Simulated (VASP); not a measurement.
Here is a VASP 6.6.1 calculation.

Contents of POSCAR:

```
BN
1.0
    2.5439493114      0.0000000000      0.0000000000
   -1.2719746557      2.2031247296      0.0000000000
    0.0000000000      0.0000000000      4.2078167820
B N
2 2
Direct
    0.6666666667      0.3333333333      0.0002035746
    0.3333333333      0.6666666667      0.5002035746
    0.6666666667      0.3333333333      0.3747964254
    0.3333333333      0.6666666667      0.8747964254
```

File INCAR.step1:

```
SYSTEM = BN
PREC = Accurate
ENCUT = 1460
ISMEAR = 0
SIGMA = 0.01
LREAL = .FALSE.
LASPH = .TRUE.
NELM = 120
NBANDS = 16
GGA = PE
ALGO = Normal
EDIFF = 1E-5
LWAVE = .TRUE.
LCHARG = .FALSE.
GGA_COMPAT = .FALSE.
```

The input INCAR.step2:

```
SYSTEM = BN
PREC = Accurate
ENCUT = 1460
EDIFF = 1E-6
ISMEAR = 0
SIGMA = 0.01
LREAL = .FALSE.
LASPH = .TRUE.
NELM = 120
ALGO = Normal
ISIF = 2
LWAVE = .FALSE.
LCHARG = .TRUE.
METAGGA = R2SCAN
LMIXTAU = .TRUE.
LELF = .TRUE.
LVHAR = .TRUE.
NBANDS = 16
ISTART = 1
GGA_COMPAT = .FALSE.
```

File KPOINTS:

```
regular mesh
0
G
  9 9 6
  0 0 0
```

Potentials or basis: VASP PAW PBE potentials, release 64 (B_h, N_h).

Launch:

```sh
$ cat potpaw_PBE.64/B_h/POTCAR potpaw_PBE.64/N_h/POTCAR > POTCAR
$ cp INCAR.step1 INCAR
$ mpirun -np 1 vasp_std > vasp.out
$ cp INCAR.step2 INCAR
$ mpirun -np 1 vasp_std > vasp.out
```

Problem. Predict the pressure.

Solution. -0.5 GPa.

Problem. Predict the band gap on the k mesh.

Solution. 5.74 eV (least direct gap 8.99 eV).

Caveat: the PAW data sets were made with another functional, which shifts forces and pressure a little. A k mesh can miss the band edges.

Run time: the r2SCAN single point behind this (4 atoms in its input) took 1.8 min of wall time on one MPI rank of Intel Xeon Platinum 8488C (Sapphire Rapids). The host was shared with other jobs, which can slow a run.
